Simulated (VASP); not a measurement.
# CoGe3 (Pm-3m) in VASP: further runs

CoGe3 is run at these levels: PBEsol; tasks: single point, relaxation of cell and atoms.

Everything below comes from runs of VASP 6.6.1. Logs are shortened: lines on timing, memory, paths and dates and some standing lists are left out, and cuts for length are marked.

## (1) The cell of the first run

It takes space group Pm-3m (No. 221, cubic). The conventional cell has a = 3.926 Å, b = 3.926 Å, c = 3.926 Å, α = 90.00°, β = 90.00°, γ = 90.00°. Within 3.7 Å of Ge (site symmetry 4/mmm) lie 8 Ge at 2.78 Å and 4 Co at 2.78 Å. Co (site symmetry m-3m) has 12 Ge at 2.78 Å within 3.7 Å.

## (2) Single point, PBEsol, collinear spin, ferromagnetic start

Contents of INCAR:

```
PREC = Accurate
ENCUT = 520
EDIFF = 1E-7
ISMEAR = 0
SIGMA = 0.1
LREAL = False
LASPH = True
NELM = 150
ALGO = Normal
ISIF = 2
LWAVE = False
LCHARG = False
ISPIN = 2
MAGMOM = 0.05 0.05 0.05 1.43
LORBIT = 11
NUPDOWN = 1.5
LMAXMIX = 4
GGA = PS
NBANDS = 38
```

Contents of KPOINTS:

```
regular mesh
0
Gamma
  10 10 10
```

Contents of POSCAR:

```
CoGe3
1.0
    3.9257872121      0.0000000000      0.0000000000
    0.0000000000      3.9257872121      0.0000000000
    0.0000000000      0.0000000000      3.9257872121
Ge Co
3 1
Direct
    0.0000000000      0.5000000000      0.5000000000
    0.5000000000      0.0000000000      0.5000000000
    0.5000000000      0.5000000000      0.0000000000
    0.0000000000      0.0000000000      0.0000000000
```

Potentials or basis: VASP PAW PBE potentials, release 64 (Ge_d, Co).

Launch:

```bash
> cat potpaw_PBE.64/Ge_d/POTCAR potpaw_PBE.64/Co/POTCAR > POTCAR
> mpirun -np 1 vasp_std > vasp.out
```

OUTCAR:

```text
PREC = Accurate
   ENCUT = 520
   EDIFF = 1E-7
   ISMEAR = 0
   LREAL = False
   LASPH = True
   NELM = 150
   ISIF = 2
   ISPIN = 2
   LORBIT = 11
   NUPDOWN = 1.5
   GGA = PS

 ion  position               nearest neighbor table
   1  0.000  0.500  0.500-   2 2.78   3 2.78   4 2.78   3 2.78   4 2.78   2 2.78   4 2.78   4 2.78
                             2 2.78   3 2.78   3 2.78   2 2.78
   2  0.500  0.000  0.500-   1 2.78   3 2.78   4 2.78   3 2.78   4 2.78   1 2.78   3 2.78   3 2.78
                             1 2.78   4 2.78   4 2.78   1 2.78
   3  0.500  0.500  0.000-   1 2.78   2 2.78   4 2.78   1 2.78   2 2.78   2 2.78   4 2.78   2 2.78
                             1 2.78   4 2.78   1 2.78   4 2.78
   4  0.000  0.000  0.000-   1 2.78   2 2.78   3 2.78   1 2.78   2 2.78   1 2.78   3 2.78   1 2.78
                             2 2.78   3 2.78   2 2.78   3 2.78

  LATTYP: Found a simple cubic cell.
 ALAT       =     3.9257872121

  Lattice vectors:

 A1 = (   3.9257872121,   0.0000000000,   0.0000000000)
 A2 = (   0.0000000000,   3.9257872121,   0.0000000000)
 A3 = (   0.0000000000,   0.0000000000,   3.9257872121)

Analysis of symmetry for initial positions (statically):
=====================================================================
 Subroutine PRICEL returns:
 Original cell was already a primitive cell.

 Routine SETGRP: Setting up the symmetry group for a
 simple cubic supercell.

 Subroutine GETGRP returns: Found 48 space group operations
 (whereof 48 operations were pure point group operations)
 out of a pool of 48 trial point group operations.

The static configuration has the point symmetry O_h .

Analysis of symmetry for dynamics (positions and initial velocities):
=====================================================================
 Subroutine PRICEL returns:
 Original cell was already a primitive cell.

 Routine SETGRP: Setting up the symmetry group for a
 simple cubic supercell.

 Subroutine GETGRP returns: Found 48 space group operations
 (whereof 48 operations were pure point group operations)
 out of a pool of 48 trial point group operations.

The dynamic configuration has the point symmetry O_h .

Analysis of structural, dynamic, and magnetic symmetry:
=====================================================================
 Subroutine PRICEL returns:
 Original cell was already a primitive cell.

 Routine SETGRP: Setting up the symmetry group for a
 simple cubic supercell.

 Subroutine GETGRP returns: Found 48 space group operations
 (whereof 48 operations were pure point group operations)
 out of a pool of 48 trial point group operations.

The overall configuration has the point symmetry O_h .

 Subroutine INISYM returns: Found 48 space group operations
 (whereof 48 operations are pure point group operations),
 and found     1 'primitive' translations

----------------------------------------------------------------------------------------

                                     Primitive cell

  volume of cell :      60.5035

  direct lattice vectors                    reciprocal lattice vectors
     3.925787212  0.000000000  0.000000000     0.254725981  0.000000000  0.000000000
     0.000000000  3.925787212  0.000000000     0.000000000  0.254725981  0.000000000
     0.000000000  0.000000000  3.925787212     0.000000000  0.000000000  0.254725981

  length of vectors
     3.925787212  3.925787212  3.925787212     0.254725981  0.254725981  0.254725981

  position of ions in fractional coordinates (direct lattice)
     0.000000000  0.500000000  0.500000000
     0.500000000  0.000000000  0.500000000
     0.500000000  0.500000000  0.000000000
     0.000000000  0.000000000  0.000000000

  ion indices of the primitive-cell ions
   primitive index   ion index
                 1           1
                 2           2
                 3           3
                 4           4

----------------------------------------------------------------------------------------

 KPOINTS: regular mesh

Automatic generation of k-mesh.
 Grid dimensions read from file:
 generate k-points for:   10   10   10

 Generating k-lattice:

  Cartesian coordinates                     Fractional coordinates (reciprocal lattice)
     0.025472598  0.000000000  0.000000000     0.100000000  0.000000000  0.000000000
     0.000000000  0.025472598  0.000000000     0.000000000  0.100000000  0.000000000
     0.000000000  0.000000000  0.025472598     0.000000000  0.000000000  0.100000000

  Length of vectors
     0.025472598  0.025472598  0.025472598

  Shift w.r.t. Gamma in fractional coordinates (k-lattice)
     0.000000000  0.000000000  0.000000000

 Subroutine IBZKPT returns following result:
 ===========================================

 Found     56 irreducible k-points:

 Following reciprocal coordinates:
            Coordinates               Weight
  0.000000  0.000000  0.000000      1.000000
  0.100000  0.000000  0.000000      6.000000
  0.200000  0.000000  0.000000      6.000000
  0.300000  0.000000  0.000000      6.000000
  0.400000  0.000000  0.000000      6.000000
  0.500000  0.000000  0.000000      3.000000
[... 16 lines left out ...]
  0.200000  0.100000  0.100000     24.000000
  0.300000  0.100000  0.100000     24.000000
 [... further k-points ...]
   k-points           NKPTS =     56   k-points in BZ     NKDIM =     56   number of bands    NBANDS=     38
   number of dos      NEDOS =    301   number of ions     NIONS =      4
   total plane-waves  NPLWV =  27000
   dimension x,y,z NGX =    30 NGY =   30 NGZ =   30
   dimension x,y,z NGXF=    60 NGYF=   60 NGZF=   60
   ions per type =               3   1
   NGX,Y,Z   is equivalent  to a cutoff of  12.70, 12.70, 12.70 a.u.
   NGXF,Y,Z  is equivalent  to a cutoff of  25.41, 25.41, 25.41 a.u.
 SYSTEM =  unknown system
   PREC   = accura    normal or accurate (medium, high low for compatibility)
   ISTART =      0    job   : 0-new  1-cont  2-samecut
   ICHARG =      2    charge: 1-file 2-atom 10-const
   ISPIN  =      2    spin polarized calculation?
   LNONCOLLINEAR =      F non collinear calculations
   LSORBIT =      F    spin-orbit coupling
   LASPH  =      T    aspherical Exc in radial PAW
   ENCUT  =  520.0 eV  38.22 Ry    6.18 a.u.   7.30  7.30  7.30*2*pi/ulx,y,z
   NELM   =    150;   NELMIN=  2; NELMDL= -5     # of ELM steps
   EDIFF  = 0.1E-06   stopping-criterion for ELM
   LREAL  =      F    real-space projection
   EDIFFG = 0.1E-05   stopping-criterion for IOM
   NSW    =      0    number of steps for IOM
   IBRION =     -1    ionic relax: 0-MD 1-quasi-New 2-CG
   NFREE  =      0    steps in history (QN), initial steepest desc. (CG)
   ISIF   =      2    stress and relaxation
   ISYM   =      2    0-nonsym 1-usesym 2-fastsym
   POTIM  = 0.5000    time-step for ionic-motion
   TEBEG  =    0.0;   TEEND  =   0.0 temperature during run
   PSTRESS=    0.0 pullay stress
   NELECT =      51.0000    total number of electrons
   NUPDOWN=       1.5000    fix difference up-down
   EMIN   =  10.00;   EMAX   =-10.00  energy-range for DOS
   EFERMI =   0.00;   METHOD = LEGACY
   ISMEAR =     0;   SIGMA  =   0.10  broadening in eV -4-tet -1-fermi 0-gaus
   EFERMI_NEDOS =   21; number of points for ismear=-14 and -15
   IALGO  =     38    algorithm
   IMIX   =      4    mixing-type and parameters
     AMIX     =   0.40;   BMIX     =  1.00
     AMIX_MAG =   1.60;   BMIX_MAG =  1.00
  volume/ion in A,a.u.               =      15.13       102.07
  Fermi-wavevector in a.u.,A,eV,Ry     =   1.546458  2.922382 32.538774  2.391532
  Thomas-Fermi vector in A             =   2.651691
   LORBIT       =     11    0 simple, 1 ext, 2 COOP (PROOUT), +10 PAW based schemes
   GGA     = PS    functional components
   LHFCALC =     F    Hartree Fock is set to
   AEXX    =    0.0000 exact exchange contribution
   IVDW    =     0    specifies the selected vdW correction
   LEPSILON=     F    determine dielectric tensor
   LRPA    =     F    only Hartree local field effects (RPA)
 spin polarized calculation
 Gauss-broadening in eV      SIGMA  =   0.10
  energy-cutoff  :      520.00
  volume of cell :       60.50
 maximum number of plane-waves:      1654
 NGX is ok and might be reduce to    30

 number of electron      51.0000076 magnetization       1.5000005

 Free energy of the ion-electron system (eV)
  ---------------------------------------------------
  ext. energy  EPLUGINS =         0.00000000
  ---------------------------------------------------
  free energy    TOTEN  =       -21.03048224 eV

  energy without entropy =      -21.01753846  energy(sigma->0) =      -21.02401035

 E-fermi :   8.4375     XC(G=0): -12.3760

 val. band max:        8.8252471449   @ k =   0.0000   0.0000   0.0000
 cond. band min:       8.4390700602   @ k =   0.4000   0.2000   0.0000
 fundamental gap:     -0.3861770848
 Fermi energy:         8.8279442077

 spin component 1

 k-point     1 :       0.0000    0.0000    0.0000
  band No.  band energies     occupation
      1     -16.2643      1.00000
      2     -16.2621      1.00000
      3     -16.2621      1.00000
      4     -16.2621      1.00000
      5     -16.1381      1.00000
      6     -16.1381      1.00000
[... 949 lines left out ...]
     36      20.0152      0.00000
     37      20.5803      0.00000

 [... further k-points ...]

 spin component 2

 k-point     1 :       0.0000    0.0000    0.0000
  band No.  band energies     occupation
      1     -16.2451      1.00000
      2     -16.2451      1.00000
      3     -16.2451      1.00000
      4     -16.2440      1.00000
      5     -16.1277      1.00000
      6     -16.1277      1.00000
[... 949 lines left out ...]
     36      20.2055      0.00000
     37      20.6972      0.00000

 [... further k-points ...]

 [bands above 37 left out]

------------------------ aborting loop because EDIFF is reached ----------------------------------------

  FORCE on cell =-STRESS in cart. coord.  units (eV):
  Direction    XX          YY          ZZ          XY          YZ          ZX
  --------------------------------------------------------------------------------------
  -------------------------------------------------------------------------------------
  Total        0.8738250      0.8738250      0.8738250     -0.0000000     -0.0000000     -0.0000000
  in kB       23.1395419     23.1395419     23.1395419     -0.0000000     -0.0000000     -0.0000000
  external PRESSURE =      23.1395419 kB  Pullay stress =       0.0000000 kB

 VOLUME and BASIS-vectors are now :
 -----------------------------------------------------------------------------
  energy-cutoff  :      520.00
  volume of cell :       60.50
      direct lattice vectors                 reciprocal lattice vectors
     3.925787212  0.000000000  0.000000000     0.254725981  0.000000000  0.000000000
     0.000000000  3.925787212  0.000000000     0.000000000  0.254725981  0.000000000
     0.000000000  0.000000000  3.925787212     0.000000000  0.000000000  0.254725981

 POSITION                                       TOTAL-FORCE (eV/Angst)
 -----------------------------------------------------------------------------------
      0.00000      1.96289      1.96289         0.000000      0.000000      0.000000
      1.96289      0.00000      1.96289         0.000000      0.000000      0.000000
      1.96289      1.96289      0.00000         0.000000      0.000000      0.000000
      0.00000      0.00000      0.00000         0.000000      0.000000      0.000000
 -----------------------------------------------------------------------------------
    total drift:                                0.000000      0.000000     -0.000000

  FREE ENERGIE OF THE ION-ELECTRON SYSTEM (eV)
  ---------------------------------------------------
  free  energy   TOTEN  =       -21.0304822365 eV

  energy  without entropy=      -21.0175384638  energy(sigma->0) =      -21.02401035

 total charge

# of ion       s       p       d       tot
------------------------------------------
    1        1.228   1.026  10.067  12.321
    2        1.228   1.026  10.067  12.321
    3        1.228   1.026  10.067  12.321
    4        0.363   0.291   7.392   8.045
--------------------------------------------------
tot          4.046   3.369  37.593  45.008

 magnetization (x)

# of ion       s       p       d       tot
------------------------------------------
    1        0.029   0.015   0.004   0.048
    2        0.029   0.015   0.004   0.048
    3        0.029   0.015   0.004   0.048
    4        0.020   0.023   1.235   1.278
--------------------------------------------------
tot          0.107   0.069   1.246   1.422
```

Wall time 5 min (1 thread of AMD EPYC 7R13 (Zen 3), shared host); peak memory 0.28 GiB.

What came out:

| Item | Value |
| --- | --- |
| Free energy | -21.0305 eV |
| Pressure | 2.3 GPa |
| Net moment | 1.50 μB per cell |
| Site moments | Ge +0.05; Co +1.28 μB |
| Valence electrons inside the program's atomic spheres | Ge 12.32; Co 8.04 |

Caveat: the PAW data sets were made with another functional, which shifts forces and pressure a little; the total moment is fixed, so each spin has its own Fermi level and the state may be an excited one.

## (3) Relaxation of cell and atoms, PBEsol

Contents of INCAR:

```
ALGO = Normal ; EDIFF = 1E-7
EDIFFG = -0.01 ; ENCUT = 600
GGA = PS ; GGA_COMPAT = F
IBRION = 2 ; ISIF = 3
ISMEAR = 0 ; LASPH = T
LCHARG = F ; LREAL = F
LWAVE = F ; NELM = 120
NELMIN = 4 ; NSW = 80
PREC = Accurate ; SIGMA = 0.1
```

Contents of KPOINTS:

```
k-points
0
Gamma
  10 10 10
```

POSCAR is that of step 2.

Potentials or basis: VASP PAW PBE potentials, release 64 (Ge_d, Co).

Launch:

```bash
> cat potpaw_PBE.64/Ge_d/POTCAR potpaw_PBE.64/Co/POTCAR > POTCAR
> mpirun -np 1 vasp_std > vasp.out
```

OUTCAR:

```text
EDIFF = 1E-7
   EDIFFG = -0.01
   ENCUT = 600
   GGA = PS
   IBRION = 2
   ISIF = 3
   ISMEAR = 0
   LASPH = T
   LREAL = F
   NELM = 120
   NELMIN = 4
   NSW = 80
   PREC = Accurate

 ion  position               nearest neighbor table
   1  0.000  0.500  0.500-   2 2.78   3 2.78   4 2.78   3 2.78   4 2.78   2 2.78   4 2.78   4 2.78
                             2 2.78   3 2.78   3 2.78   2 2.78
   2  0.500  0.000  0.500-   1 2.78   3 2.78   4 2.78   3 2.78   4 2.78   1 2.78   3 2.78   3 2.78
                             1 2.78   4 2.78   4 2.78   1 2.78
   3  0.500  0.500  0.000-   1 2.78   2 2.78   4 2.78   1 2.78   2 2.78   2 2.78   4 2.78   2 2.78
                             1 2.78   4 2.78   1 2.78   4 2.78
   4  0.000  0.000  0.000-   1 2.78   2 2.78   3 2.78   1 2.78   2 2.78   1 2.78   3 2.78   1 2.78
                             2 2.78   3 2.78   2 2.78   3 2.78

  LATTYP: Found a simple cubic cell.
 ALAT       =     3.9257872121

  Lattice vectors:

 A1 = (   3.9257872121,   0.0000000000,   0.0000000000)
 A2 = (   0.0000000000,   3.9257872121,   0.0000000000)
 A3 = (   0.0000000000,   0.0000000000,   3.9257872121)

Analysis of symmetry for initial positions (statically):
=====================================================================
 Subroutine PRICEL returns:
 Original cell was already a primitive cell.

 Routine SETGRP: Setting up the symmetry group for a
 simple cubic supercell.

 Subroutine GETGRP returns: Found 48 space group operations
 (whereof 48 operations were pure point group operations)
 out of a pool of 48 trial point group operations.

The static configuration has the point symmetry O_h .

Analysis of symmetry for dynamics (positions and initial velocities):
=====================================================================
 Subroutine PRICEL returns:
 Original cell was already a primitive cell.

 Routine SETGRP: Setting up the symmetry group for a
 simple cubic supercell.

 Subroutine GETGRP returns: Found 48 space group operations
[... 184 lines left out ...]
 -----------------------------------------------------------------------------------
    total drift:                                0.000000     -0.000000     -0.000000

  FREE ENERGIE OF THE ION-ELECTRON SYSTEM (eV)
  ---------------------------------------------------
  free  energy   TOTEN  =       -21.0949188794 eV

  energy  without entropy=      -21.0804992928  energy(sigma->0) =      -21.08770909

--------------------------------------- Ionic step        2  -------------------------------------------

 number of electron      51.0000037 magnetization

 Free energy of the ion-electron system (eV)
  ---------------------------------------------------
  ext. energy  EPLUGINS =         0.00000000
  ---------------------------------------------------
  free energy    TOTEN  =       -21.09493730 eV

  energy without entropy =      -21.08049767  energy(sigma->0) =      -21.08771749

 E-fermi :   8.5012     XC(G=0): -12.3677

 val. band max:        8.5009381372   @ k =   0.2000   0.0000   0.0000
 cond. band min:       8.5443535065   @ k =   0.5000   0.4000   0.0000
 fundamental gap:      0.0434153693
 Fermi energy:         8.5011890733

 k-point     1 :       0.0000    0.0000    0.0000
  band No.  band energies     occupation
      1     -16.3581      2.00000
      2     -16.3557      2.00000
      3     -16.3557      2.00000
      4     -16.3557      2.00000
      5     -16.2305      2.00000
      6     -16.2305      2.00000
[... 781 lines left out ...]
     29      12.1063      0.00000
     30      12.1638      0.00000

 [... further k-points ...]

------------------------ aborting loop because EDIFF is reached ----------------------------------------

  FORCE on cell =-STRESS in cart. coord.  units (eV):
  Direction    XX          YY          ZZ          XY          YZ          ZX
  --------------------------------------------------------------------------------------
  -------------------------------------------------------------------------------------
  Total       -0.0206429     -0.0206429     -0.0206429      0.0000000      0.0000000      0.0000000
  in kB       -0.5458428     -0.5458428     -0.5458428      0.0000000      0.0000000      0.0000000
  external PRESSURE =      -0.5458428 kB  Pullay stress =       0.0000000 kB

 VOLUME and BASIS-vectors are now :
 -----------------------------------------------------------------------------
  energy-cutoff  :      600.00
  volume of cell :       60.59
      direct lattice vectors                 reciprocal lattice vectors
     3.927698356 -0.000000000 -0.000000000     0.254602036 -0.000000000 -0.000000000
     0.000000000  3.927698356 -0.000000000     0.000000000  0.254602036 -0.000000000
     0.000000000  0.000000000  3.927698356     0.000000000  0.000000000  0.254602036

 POSITION                                       TOTAL-FORCE (eV/Angst)
 -----------------------------------------------------------------------------------
      0.00000      1.96385      1.96385        -0.000000      0.000000      0.000000
      1.96385      0.00000      1.96385         0.000000     -0.000000      0.000000
      1.96385      1.96385     -0.00000         0.000000      0.000000      0.000000
      0.00000      0.00000      0.00000         0.000000      0.000000      0.000000
 -----------------------------------------------------------------------------------
    total drift:                                0.000000     -0.000000     -0.000000

  FREE ENERGIE OF THE ION-ELECTRON SYSTEM (eV)
  ---------------------------------------------------
  free  energy   TOTEN  =       -21.0949373038 eV

  energy  without entropy=      -21.0804976704  energy(sigma->0) =      -21.08771749

 reached required accuracy - stopping structural energy minimisation
```

Wall time 3.1 min (1 thread of Oxide Virtual Turin-like, shared host); peak memory 0.22 GiB.

Results:

```
Free energy                           : -21.0949 eV
Relaxed volume                        : 15.15 Å³/atom
Relaxed cell                          : a = 3.928 Å, b = 3.928 Å, c = 3.928 Å, α = 90.00°, β = 90.00°, γ = 90.00°
Space group after relaxing (to 0.1 Å) : Pm-3m (No. 221)
Energy gained by relaxing             : 0.0 meV/atom
Ionic steps                           : 2
Pressure after relaxing               : -0.1 GPa
Band gap on the k mesh                : zero (an odd number of electrons rules out a gap without spin polarisation)
```

Final structure:
```
CELL_PARAMETERS angstrom
3.92770 0.00000 0.00000
0.00000 3.92770 0.00000
0.00000 0.00000 3.92770
ATOMIC_POSITIONS crystal
Ge 0.00000 0.50000 0.50000
Ge 0.50000 0.00000 0.50000
Ge 0.50000 0.50000 0.00000
Co 0.00000 0.00000 0.00000
```

Caveat: the PAW data sets were made with another functional, which shifts forces and pressure a little; an odd number of electrons without spin polarisation forces a metal; a magnetic or distorted state may lie lower; the run has no spin polarisation.

(Continued in part 2 of 2.)

The gap in the log of VASP goes by the Fermi energy; the results here count the filled bands.